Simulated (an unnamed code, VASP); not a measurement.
Ga2Sb2CO in VASP and in the unnamed code

File INCAR:

```
SYSTEM = Ga2Sb2CO
ALGO     = Normal         ! electronic algorithm
DIPOL    = 0.5 0.5 0.352
EDIFF    = 1E-7           ! SCF threshold, eV
ENCUT    = 520            ! plane-wave cutoff, eV
GGA      = PE             ! functional
IDIPOL   = 3            
ISIF     = 2              ! what is computed and relaxed
ISMEAR   = 0              ! smearing method
IVDW     = 12             ! dispersion correction
LASPH    = .True.         ! aspherical terms in the spheres
LCHARG   = .False.        ! write CHGCAR
LDIPOL   = .True.       
LREAL    = .False.        ! projectors in reciprocal space
LWAVE    = .False.        ! write WAVECAR
NBANDS   = 32             ! bands
NELM     = 60             ! most SCF steps
PREC     = Accurate       ! precision mode
SIGMA    = 0.1            ! smearing width, eV
```

The input KPOINTS:

```
k-points
0
Gamma
  6 6 1
  0 0 0
```

POSCAR

```
Ga2Sb2CO
1.0
    4.3343814647      0.0000000000      0.0000000000
   -2.1671907324      3.7536844581      0.0000000000
    0.0000000000      0.0000000000     23.6197422994
Sb Ga O C
2 2 1 1
Direct
    0.0000000000      0.0000000000      0.1693498578
    0.3333333333      0.6666666667      0.3259656336
    0.3333333333      0.6666666667      0.2068080104
    0.6666666667      0.3333333333      0.3585874135
    0.6666666667      0.7777777778      0.5025347927
    0.6666666667      0.7777777778      0.5512228768
```

Input for the unnamed code:

```yaml
crystal:
  lattice:
    - [4.3343814647, 0.0, 0.0]
    - [-2.1671907324, 3.7536844581, 0.0]
    - [0.0, 0.0, 23.6197422994]
  atoms:
    - { symbol: Sb, position: [0.0, 0.0, 0.1693498578] }
    - { symbol: Ga, position: [0.3333333333, 0.6666666667, 0.2068080104] }
    - { symbol: Sb, position: [0.3333333333, 0.6666666667, 0.3259656336] }
    - { symbol: Ga, position: [0.6666666667, 0.3333333333, 0.3585874135] }
    - { symbol: O, position: [0.6666666667, 0.7777777778, 0.5025347927] }
    - { symbol: C, position: [0.6666666667, 0.7777777778, 0.5512228768] }
basis:
  ecutwfc: 420
kpoints:
  mp_grid: { grid: [6, 6, 1] }
hamiltonian:
  xc: pbe
  pseudopotentials: { kind: paw, paw: { folder: soft_1 } }
  dispersion: d3bj
scf:
  occupations: { method: gaussian, width: 0.1 }
output:
  forces: true
  eigenvalues: true
efield:
  axis: 3
  dipole_correction: true
  ramp_width: 0.04
```

Alike in both runs: task single point; functional PBE; dispersion D3(BJ); k mesh 6 × 6 × 1; occupations gaussian, width 0.1 eV; no spin polarisation.

```csv
,VASP,unnamed code
version,VASP 6.6.1,unnamed code
potentials or method,"VASP PAW PBE potentials, release 64 (Sb, Ga_d, O, C)","scalar-relativistic, plane waves, PAW"
plane-wave cutoff (eV),520,420
valence electrons in the cell,46,66
```

```csv
,VASP,unnamed code,unnamed code less VASP
gap on the k mesh at the Fermi level (eV),0.04,0.03,-0.004
least direct gap on the mesh (eV),0.15,0.15,+0.005
rms of the force components (eV/Å),0.234,0.503,+0.2683
```

One of these differences is far larger than is usual between the two programs; its cause wasn't traced. VASP's potentials hold 46 valence electrons a cell and the unnamed code's 66, so a difference there can come from the potentials and not from the codes.

Neither program's run includes spin-orbit coupling. Noted on VASP's run: the standard files for N, O and F lose accuracy on very short bonds.

Cost of the runs:

- unnamed code: 36 s of wall time on 1 thread of an Arm Neoverse V1, started by `dft run input.yaml --threads 1 --pin off --max-ram 3072MiB --backend cpu --events-out ev --progress --plain --runs-dir out`.

Each time is that of a single run on a shared host, so it is rough. A time includes anything else that the run computed. The unnamed code was a development build.
